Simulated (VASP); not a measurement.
## ReW4: single point with PBE

ReW4, a slab with vacuum:

```
W Re
1.0
     4.50203    0.00000    0.00000
    -2.25102    3.89888    0.00000
     0.00000    0.00000   19.67590
W Re
4 1
Direct
  0.83333 0.16667 0.41981
  0.16667 0.83333 0.45614
  0.83333 0.16667 0.54386
  0.16667 0.83333 0.58019
  0.50000 0.50000 0.50000
```

| Property | Result |
| --- | --- |
| Program | VASP 6.6.1 |
| Task | single point |
| Functional | PBE |
| Potentials or basis | VASP PAW PBE potentials, release 64 (W_sv, Re_sv_GW) |
| Cutoff | 410 eV |
| k mesh | 9 × 9 × 1 |
| Occupations | fermi-dirac, width 0.08 eV |
| Spin | no spin polarisation |
| Dipole correction | yes |
| Further INCAR settings | ALGO = Normal; EDIFF = 1e-06; NBANDS = 44; NELMDL = -8 |

- Largest force: 0.295 eV/Å
- Band gap on the k mesh: zero (an odd number of electrons rules out a gap without spin polarisation)

Forces on the atoms (eV/Å):
```
W    0.000  0.000 -0.295
W    0.000  0.000  0.276
W    0.000  0.000 -0.276
W    0.000  0.000  0.295
Re   0.000  0.000  0.000
```

Levels at points of the mesh, in eV from the Fermi level:
| k point | band 32 | band 33 | band 34 | band 35 | band 36 | band 37 | band 38 | band 39 |
| --- | --- | --- | --- | --- | --- | --- | --- | --- |
| (0.00, 0.00, 0.00) | -1.62 | -1.62 | -1.17 | -1.17 | 0.11 | 0.81 | 0.81 | 1.10 |

Wall time 3.5 min on 1 thread of Intel(R) Xeon(R) 6975P-C (Granite Rapids) (shared host), peak memory 0.41 GiB.

Caveat: spin-orbit coupling is left out, which moves the levels of the heavy elements.
